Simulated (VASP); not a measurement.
# Al2Ru (Fddd) in VASP: notebook

Al2Ru is run at these levels: LDA; tasks: single point.

All numbers are computed with VASP 6.6.1; they aren't measurements. Logs are shortened: lines on timing, memory, paths and dates and some standing lists are left out, and cuts for length are marked.

**1. The cell of the first run**

The structure is orthorhombic, space group Fddd (No. 70). The conventional cell has a = 4.986 Å, b = 7.501 Å, c = 8.246 Å, α = 90.00°, β = 90.00°, γ = 90.00°. Al (site symmetry 2) has 5 Ru at 2.47 to 2.80 Å and 9 Al at 2.51 to 3.05 Å within 3.3 Å. Within 3.3 Å of Ru (site symmetry 222) lie 10 Al at 2.47 to 2.80 Å and 4 Ru at 3.05 Å.

**2. Single point, LDA (12.85 Å³/atom)**

The input, INCAR:

```
SYSTEM = Al2Ru
  ALGO = Normal
  EDIFF = 1E-7
  ENCUT = 520
  ISIF = 2
  ISMEAR = 0
  LASPH = .TRUE.
  LCHARG = .FALSE.
  LREAL = .FALSE.
  LWAVE = .FALSE.
  NBANDS = 29
  NELM = 60
  PREC = Accurate
  SIGMA = 0.03
```

The input, KPOINTS:

```
k-points
0
G
  10 10 10
  0 0 0
```

The input, POSCAR:

```
Al2Ru
1.0
    0.0000000000      3.7505051395      4.1232131840
    2.4930593846      0.0000000000      4.1232131840
    2.4930593846      3.7505051395      0.0000000000
Al Ru
4 2
Direct
    0.0788992938      0.4211007062      0.0788992938
    0.4211007062      0.0788992938      0.4211007062
    0.1711007062      0.8288992938      0.1711007062
    0.8288992938      0.1711007062      0.8288992938
    0.7500000000      0.7500000000      0.7500000000
    0.5000000000      0.5000000000      0.5000000000
```

Potentials or basis: VASP PAW LDA potentials, release 64 (Al, Ru_pv).

Run with:

```bash
$ cat potpaw_LDA.64/Al/POTCAR potpaw_LDA.64/Ru_pv/POTCAR > POTCAR
$ mpirun -np 1 vasp_std > vasp.out
```

OUTCAR:

```text
SYSTEM = Al2Ru
   EDIFF = 1E-7
   ENCUT = 520
   ISIF = 2
   ISMEAR = 0
   LASPH = .TRUE.
   LREAL = .FALSE.
   NELM = 60
   PREC = Accurate

 ion  position               nearest neighbor table
   1  0.079  0.421  0.079-   5 2.47   6 2.48   6 2.48   3 2.51   3 2.51   2 2.57   2 2.76   2 2.76
                             5 2.80   5 2.80   4 3.05   4 3.05   4 3.05   4 3.05
   2  0.421  0.079  0.421-   5 2.47   6 2.48   6 2.48   4 2.51   4 2.51   1 2.57   1 2.76   1 2.76
                             5 2.80   5 2.80   3 3.05   3 3.05   3 3.05   3 3.05
   3  0.171  0.829  0.171-   6 2.47   5 2.48   5 2.48   1 2.51   1 2.51   4 2.57   4 2.76   4 2.76
                             6 2.80   6 2.80   2 3.05   2 3.05   2 3.05   2 3.05
   4  0.829  0.171  0.829-   6 2.47   5 2.48   5 2.48   2 2.51   2 2.51   3 2.57   3 2.76   3 2.76
                             6 2.80   6 2.80   1 3.05   1 3.05   1 3.05   1 3.05
   5  0.750  0.750  0.750-   1 2.47   2 2.47   4 2.48   3 2.48   4 2.48   3 2.48   2 2.80   2 2.80
                             1 2.80   1 2.80   6 3.05   6 3.05   6 3.05   6 3.05
   6  0.500  0.500  0.500-   3 2.47   4 2.47   1 2.48   2 2.48   1 2.48   2 2.48   3 2.80   3 2.80
                             4 2.80   4 2.80   5 3.05   5 3.05   5 3.05   5 3.05

  LATTYP: Found a face centered orthorhombic cell.
 ALAT       =     4.9861187692
 B/A-ratio  =     1.5043785811
 C/A-ratio  =     1.6538768428

  Lattice vectors:

 A1 = (   0.0000000000,   3.7505051395,   4.1232131840)
 A2 = (   2.4930593846,   0.0000000000,   4.1232131840)
 A3 = (   2.4930593846,   3.7505051395,   0.0000000000)

Analysis of symmetry for initial positions (statically):
=====================================================================
 Subroutine PRICEL returns:
 Original cell was already a primitive cell.

 Routine SETGRP: Setting up the symmetry group for a
 face centered orthorhombic supercell.

 Subroutine GETGRP returns: Found  8 space group operations
 (whereof  4 operations were pure point group operations)
 out of a pool of  8 trial point group operations.

The static configuration has the point symmetry D_2 .
 The point group associated with its full space group is D_2h.

Analysis of symmetry for dynamics (positions and initial velocities):
=====================================================================
 Subroutine PRICEL returns:
 Original cell was already a primitive cell.

 Routine SETGRP: Setting up the symmetry group for a
 face centered orthorhombic supercell.

 Subroutine GETGRP returns: Found  8 space group operations
 (whereof  4 operations were pure point group operations)
 out of a pool of  8 trial point group operations.

The dynamic configuration has the point symmetry D_2 .
 The point group associated with its full space group is D_2h.

 Subroutine INISYM returns: Found  8 space group operations
 (whereof  4 operations are pure point group operations),
 and found     1 'primitive' translations

----------------------------------------------------------------------------------------

                                     Primitive cell

  volume of cell :      77.1060

  direct lattice vectors                    reciprocal lattice vectors
     0.000000000  3.750505139  4.123213184    -0.200556795  0.133315375  0.121264649
     2.493059385  0.000000000  4.123213184     0.200556795 -0.133315375  0.121264649
     2.493059385  3.750505139  0.000000000     0.200556795  0.133315375 -0.121264649

  length of vectors
     5.573793660  4.818322535  4.503513506     0.269631475  0.269631475  0.269631475

  position of ions in fractional coordinates (direct lattice)
     0.078899294  0.421100706  0.078899294
     0.421100706  0.078899294  0.421100706
     0.171100706  0.828899294  0.171100706
     0.828899294  0.171100706  0.828899294
     0.750000000  0.750000000  0.750000000
     0.500000000  0.500000000  0.500000000

  ion indices of the primitive-cell ions
   primitive index   ion index
                 1           1
                 2           2
                 3           3
                 4           4
                 5           5
                 6           6

----------------------------------------------------------------------------------------

 KPOINTS: k-points

Automatic generation of k-mesh.
 Grid dimensions read from file:
 generate k-points for:   10   10   10

 Generating k-lattice:

  Cartesian coordinates                     Fractional coordinates (reciprocal lattice)
    -0.020055680  0.013331538  0.012126465     0.100000000 -0.000000000  0.000000000
     0.020055680 -0.013331538  0.012126465    -0.000000000  0.100000000  0.000000000
     0.020055680  0.013331538 -0.012126465     0.000000000  0.000000000  0.100000000

  Length of vectors
     0.026963148  0.026963148  0.026963148

  Shift w.r.t. Gamma in fractional coordinates (k-lattice)
     0.000000000  0.000000000  0.000000000

 Subroutine IBZKPT returns following result:
 ===========================================

 Found    171 irreducible k-points:

 Following reciprocal coordinates:
            Coordinates               Weight
  0.000000  0.000000  0.000000      1.000000
  0.100000  0.000000  0.000000      8.000000
  0.200000  0.000000  0.000000      8.000000
  0.300000  0.000000  0.000000      8.000000
  0.400000  0.000000  0.000000      8.000000
  0.500000 -0.000000  0.000000      4.000000
[... 16 lines left out ...]
  0.300000  0.300000  0.000000      2.000000
  0.400000  0.300000  0.000000      8.000000
 [... further k-points ...]
   k-points           NKPTS =    171   k-points in BZ     NKDIM =    171   number of bands    NBANDS=     29
   number of dos      NEDOS =    301   number of ions     NIONS =      6
   total plane-waves  NPLWV =  54432
   dimension x,y,z NGX =    42 NGY =   36 NGZ =   36
   dimension x,y,z NGXF=    84 NGYF=   72 NGZF=   72
   ions per type =               4   2
   NGX,Y,Z   is equivalent  to a cutoff of  12.53, 12.42, 13.29 a.u.
   NGXF,Y,Z  is equivalent  to a cutoff of  25.05, 24.84, 26.58 a.u.
 SYSTEM =  Al2Ru
   PREC   = accura    normal or accurate (medium, high low for compatibility)
   ISTART =      0    job   : 0-new  1-cont  2-samecut
   ICHARG =      2    charge: 1-file 2-atom 10-const
   ISPIN  =      1    spin polarized calculation?
   LNONCOLLINEAR =      F non collinear calculations
   LSORBIT =      F    spin-orbit coupling
   LASPH  =      T    aspherical Exc in radial PAW
   ENCUT  =  520.0 eV  38.22 Ry    6.18 a.u.  10.36  8.96  8.37*2*pi/ulx,y,z
   NELM   =     60;   NELMIN=  2; NELMDL= -5     # of ELM steps
   EDIFF  = 0.1E-06   stopping-criterion for ELM
   LREAL  =      F    real-space projection
   EDIFFG = 0.1E-05   stopping-criterion for IOM
   NSW    =      0    number of steps for IOM
   IBRION =     -1    ionic relax: 0-MD 1-quasi-New 2-CG
   NFREE  =      0    steps in history (QN), initial steepest desc. (CG)
   ISIF   =      2    stress and relaxation
   ISYM   =      2    0-nonsym 1-usesym 2-fastsym
   POTIM  = 0.5000    time-step for ionic-motion
   TEBEG  =    0.0;   TEEND  =   0.0 temperature during run
   PSTRESS=    0.0 pullay stress
   NELECT =      40.0000    total number of electrons
   NUPDOWN=      -1.0000    fix difference up-down
   EMIN   =  10.00;   EMAX   =-10.00  energy-range for DOS
   EFERMI =   0.00;   METHOD = LEGACY
   ISMEAR =     0;   SIGMA  =   0.03  broadening in eV -4-tet -1-fermi 0-gaus
   EFERMI_NEDOS =   21; number of points for ismear=-14 and -15
   IALGO  =     38    algorithm
   IMIX   =      4    mixing-type and parameters
     AMIX     =   0.40;   BMIX     =  1.00
     AMIX_MAG =   1.60;   BMIX_MAG =  1.00
  volume/ion in A,a.u.               =      12.85        86.72
  Fermi-wavevector in a.u.,A,eV,Ry     =   1.315423  2.485789 23.542674  1.730338
  Thomas-Fermi vector in A             =   2.445607
   LORBIT       =      0    0 simple, 1 ext, 2 COOP (PROOUT), +10 PAW based schemes
   GGA     = CA    functional components
   LHFCALC =     F    Hartree Fock is set to
   AEXX    =    0.0000 exact exchange contribution
   IVDW    =     0    specifies the selected vdW correction
   LEPSILON=     F    determine dielectric tensor
   LRPA    =     F    only Hartree local field effects (RPA)
 non-spin polarized calculation
 Gauss-broadening in eV      SIGMA  =   0.03
  energy-cutoff  :      520.00
  volume of cell :       77.11
 maximum number of plane-waves:      2097
 NGX is ok and might be reduce to    42

 number of electron      40.0000006 magnetization

 Free energy of the ion-electron system (eV)
  ---------------------------------------------------
  ext. energy  EPLUGINS =         0.00000000
  ---------------------------------------------------
  free energy    TOTEN  =       -41.59463232 eV

  energy without entropy =      -41.59463232  energy(sigma->0) =      -41.59463232

 E-fermi :  11.3955     XC(G=0): -12.4218

 val. band max:       11.1605546999   @ k =   0.2000   0.2000   0.0000
 cond. band min:      11.5731621069   @ k =   0.0000   0.4000   0.4000
 fundamental gap:      0.4126074070
 Fermi energy:        11.3954672780

 k-point     1 :       0.0000    0.0000    0.0000
  band No.  band energies     occupation
      1     -31.1079      2.00000
      2     -31.0388      2.00000
      3     -30.9884      2.00000
      4     -30.9718      2.00000
      5     -30.9600      2.00000
      6     -30.9326      2.00000
[... 21 lines left out ...]
     28      15.4989      0.00000
     29      16.9087      0.00000

 k-point     2 :       0.1000    0.0000    0.0000
  band No.  band energies     occupation
      1     -31.1068      2.00000
      2     -31.0397      2.00000
      3     -30.9922      2.00000
      4     -30.9689      2.00000
      5     -30.9596      2.00000
      6     -30.9328      2.00000
[... 21 lines left out ...]
     28      16.0245      0.00000
     29      17.1660      0.00000

 k-point     3 :       0.2000    0.0000    0.0000
  band No.  band energies     occupation
      1     -31.1038      2.00000
      2     -31.0419      2.00000
      3     -31.0001      2.00000
      4     -30.9638      2.00000
      5     -30.9587      2.00000
      6     -30.9333      2.00000
[... 21 lines left out ...]
     28      17.0672      0.00000
     29      17.5700      0.00000

 k-point     4 :       0.3000    0.0000    0.0000
  band No.  band energies     occupation
      1     -31.1000      2.00000
      2     -31.0442      2.00000
      3     -31.0090      2.00000
      4     -30.9592      2.00000
      5     -30.9573      2.00000
      6     -30.9339      2.00000
[... 21 lines left out ...]
     28      17.5100      0.00000
     29      18.3001      0.00000

 k-point     5 :       0.4000    0.0000    0.0000
  band No.  band energies     occupation
      1     -31.0967      2.00000
      2     -31.0456      2.00000
      3     -31.0163      2.00000
      4     -30.9564      2.00000
      5     -30.9559      2.00000
      6     -30.9345      2.00000
[... 21 lines left out ...]
     28      18.1365      0.00000
     29      19.0740      0.00000
[... 510 lines left out ...]
     28      18.1941      0.00000
     29      18.6460      0.00000

 k-point    22 :      -0.2000    0.2000    0.0000
  band No.  band energies     occupation
      1     -31.1007      2.00000
      2     -31.0477      2.00000
      3     -31.0068      2.00000
      4     -30.9653      2.00000
      5     -30.9466      2.00000
      6     -30.9375      2.00000
[... 21 lines left out ...]
     28      17.9508      0.00000
     29      18.3784      0.00000

 k-point    23 :       0.3000    0.3000    0.0000
  band No.  band energies     occupation
      1     -31.0815      2.00000
      2     -31.0368      2.00000
      3     -31.0094      2.00000
      4     -31.0015      2.00000
      5     -30.9463      2.00000
      6     -30.9280      2.00000
[... 21 lines left out ...]
     28      16.7910      0.00000
     29      17.0752      0.00000

 k-point    24 :       0.4000    0.3000    0.0000
  band No.  band energies     occupation
      1     -31.0745      2.00000
      2     -31.0360      2.00000
      3     -31.0208      2.00000
      4     -31.0017      2.00000
      5     -30.9428      2.00000
      6     -30.9286      2.00000
[... 21 lines left out ...]
     28      17.0511      0.00000
     29      17.7234      0.00000

 [... further k-points ...]
[... 5 lines left out ...]
  --------------------------------------------------------------------------------------
  -------------------------------------------------------------------------------------
  Total       -6.2203781     11.3884343     10.6659094      0.0000000      0.0000000      0.0000000
  in kB     -129.2525707    236.6390579    221.6257920      0.0000000      0.0000000      0.0000000
  external PRESSURE =     109.6707597 kB  Pullay stress =       0.0000000 kB

 VOLUME and BASIS-vectors are now :
 -----------------------------------------------------------------------------
  energy-cutoff  :      520.00
  volume of cell :       77.11
      direct lattice vectors                 reciprocal lattice vectors
     0.000000000  3.750505139  4.123213184    -0.200556795  0.133315375  0.121264649
     2.493059385  0.000000000  4.123213184     0.200556795 -0.133315375  0.121264649
     2.493059385  3.750505139  0.000000000     0.200556795  0.133315375 -0.121264649

 POSITION                                       TOTAL-FORCE (eV/Angst)
 -----------------------------------------------------------------------------------
      1.24653      0.59182      2.06161         0.000000     -0.387460     -0.000000
      1.24653      3.15868      2.06161         0.000000      0.387460     -0.000000
      2.49306      1.28343      4.12321         0.000000      0.387460      0.000000
      2.49306      6.21758      4.12321         0.000000     -0.387460      0.000000
      3.73959      5.62576      6.18482         0.000000      0.000000      0.000000
      2.49306      3.75051      4.12321        -0.000000     -0.000000      0.000000
 -----------------------------------------------------------------------------------
    total drift:                               -0.000000     -0.000000      0.000000

  FREE ENERGIE OF THE ION-ELECTRON SYSTEM (eV)
  ---------------------------------------------------
  free  energy   TOTEN  =       -41.5946323157 eV

  energy  without entropy=      -41.5946323157  energy(sigma->0) =      -41.59463232
```

Wall time 7.2 min (1 thread of Intel Xeon Platinum 8559C (Emerald Rapids), shared host); peak memory 0.41 GiB.

What came out:

- Free energy: -41.5946 eV
- Pressure: 11.0 GPa
- Largest force: 0.387 eV/Å
- Band gap on the k mesh: 0.41 eV (least direct gap 1.18 eV)

Forces in eV/Å, atoms in the order of the input:
```
Al   0.000 -0.387  0.000
Al   0.000  0.387  0.000
Al   0.000  0.387  0.000
Al   0.000 -0.387  0.000
Ru   0.000  0.000  0.000
Ru   0.000  0.000  0.000
```

Stress tensor (GPa, compression positive):
```
-12.93   0.00   0.00
  0.00  23.66   0.00
  0.00   0.00  22.16
```

Caveat: the stress differs along the axes, from -13 to 24 GPa.

**3. Single point, LDA (12.85 Å³/atom)**

The input, INCAR:

```
SYSTEM = Al2Ru
  PREC = Accurate
  ENCUT = 520
  EDIFF = 1E-6
  ISMEAR = 0
  SIGMA = 0.03
  LREAL = .FALSE.
  LASPH = .TRUE.
  NELM = 60
  ALGO = Normal
  ISIF = 2
  LWAVE = .FALSE.
  LCHARG = .FALSE.
  GGA = CA
  NBANDS = 29
```

The input, KPOINTS:

```
Automatic mesh
0
G
  10 10 10
  0 0 0
```

Changes to POSCAR since step 2:

```diff
@@ -2,5 +2,5 @@
 1.0
-    0.0000000000      3.7505051395      4.1232131840
-    2.4930593846      0.0000000000      4.1232131840
-    2.4930593846      3.7505051395      0.0000000000
+    0.0000000000      3.7883790305      4.1648508091
+    2.4434604016      0.0000000000      4.1648508091
+    2.4434604016      3.7883790305      0.0000000000
 Al Ru
```

Potentials or basis: VASP PAW LDA potentials, release 64 (Al, Ru_pv).

Run with:

```bash
$ cat potpaw_LDA.64/Al/POTCAR potpaw_LDA.64/Ru_pv/POTCAR > POTCAR
$ mpirun -np 1 vasp_std > vasp.out
```

Wall time 4.5 min (1 thread of Intel Xeon Platinum 8559C (Emerald Rapids), shared host); peak memory 0.4 GiB.

Results (log left out):

| Quantity | Value |
| --- | --- |
| Free energy | -41.9022 eV |
| Pressure | 10.0 GPa |
| Largest force | 0.281 eV/Å |
| Band gap on the k mesh | 0.46 eV (least direct gap 1.23 eV) |

Forces in eV/Å, atoms in the order of the input:
```
Al   0.000 -0.281  0.000
Al   0.000  0.281  0.000
Al   0.000  0.281  0.000
Al   0.000 -0.281  0.000
Ru   0.000  0.000  0.000
Ru   0.000  0.000  0.000
```

Stress tensor (GPa, compression positive):
```
-8.38  0.00  0.00
 0.00 19.35  0.00
 0.00  0.00 19.16
```

Levels at points of the mesh, in eV from the valence-band top:
```
           k point  band 16  band 17  band 18  band 19  band 20  band 21  band 22  band 23  band 24  band 25
(0.00, 0.00, 0.00)    -2.42    -2.22    -0.95    -0.37     0.00     1.69     2.66     2.82     3.03     3.09
(0.50, 0.00, 0.00)    -2.51    -2.06    -1.73    -0.86    -0.50     0.74     1.24     2.31     3.68     4.52
(0.50, 0.50, 0.00)    -2.13    -1.49    -1.49    -1.09    -1.09     2.26     2.26     3.41     3.41     4.16
(0.50, 0.00, 0.50)    -2.85    -2.01    -2.01    -1.14    -1.14     2.56     2.56     2.83     2.83     3.63
(0.00, 0.50, 0.50)    -2.86    -2.25    -2.25    -0.94    -0.94     0.57     0.57     5.04     5.04     5.66
```

Caveat: the stress differs along the axes, from -8 to 19 GPa. A k mesh can miss the band edges.
